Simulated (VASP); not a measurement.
A run of VASP 6.6.1 is set up as follows.

The input INCAR:

```
ALGO = Normal ; EDIFF = 1E-7
EDIFFG = -0.01 ; ENCUT = 600
GGA = PE ; IBRION = 2
ISIF = 3 ; ISMEAR = 0
LASPH = True ; LCHARG = False
LREAL = False ; LWAVE = False
NELM = 100 ; NSW = 100
PREC = Accurate ; SIGMA = 0.1
```

Contents of KPOINTS:

```
k-points
0
Gamma
  18 18 18
```

Contents of POSCAR:

```
MgBe
1.0
    3.0739150740      0.0000000000      0.0000000000
    0.0000000000      3.0739150740      0.0000000000
    0.0000000000      0.0000000000      3.0739150740
Mg Be
1 1
Direct
    0.5000000000      0.5000000000      0.5000000000
    0.0000000000      0.0000000000      0.0000000000
```

Potentials or basis: VASP PAW PBE potentials, release 64 (Mg, Be).

Run with:

```console
$ cat potpaw_PBE.64/Mg/POTCAR potpaw_PBE.64/Be/POTCAR > POTCAR
$ mpirun -np 1 vasp_std > vasp.out
```

**Question.** What does it give for the band gap on the k mesh?

**Answer.** Zero (bands 2 and 3 overlap by 5.24 eV).

**Question.** Estimate the space group after relaxing (to 0.1 Å).

**Answer.** Pm-3m (No. 221).

**Question.** Predict the relaxed cell.

**Answer.** a = 3.082 Å, b = 3.082 Å, c = 3.082 Å, α = 90.00°, β = 90.00°, γ = 90.00°.

**Question.** What does it give for the relaxed volume?

**Answer.** 14.64 Å³/atom.

Final structure:
```cif
data_structure
_symmetry_space_group_name_H-M 'P 1'
_symmetry_Int_Tables_number 1
_cell_length_a 3.0821
_cell_length_b 3.0821
_cell_length_c 3.0821
_cell_angle_alpha 90.000
_cell_angle_beta 90.000
_cell_angle_gamma 90.000
_cell_volume 29.28
loop_
_atom_site_label
_atom_site_type_symbol
_atom_site_fract_x
_atom_site_fract_y
_atom_site_fract_z
_atom_site_occupancy
Mg1 Mg 0.50000 0.50000 0.50000 1
Be1 Be 0.00000 0.00000 0.00000 1
```

A run of the PBE cell relaxation behind this (2 atoms in its input) took 33 s (wall time) on one MPI rank of Intel Xeon 8481C. The host was shared with other jobs.
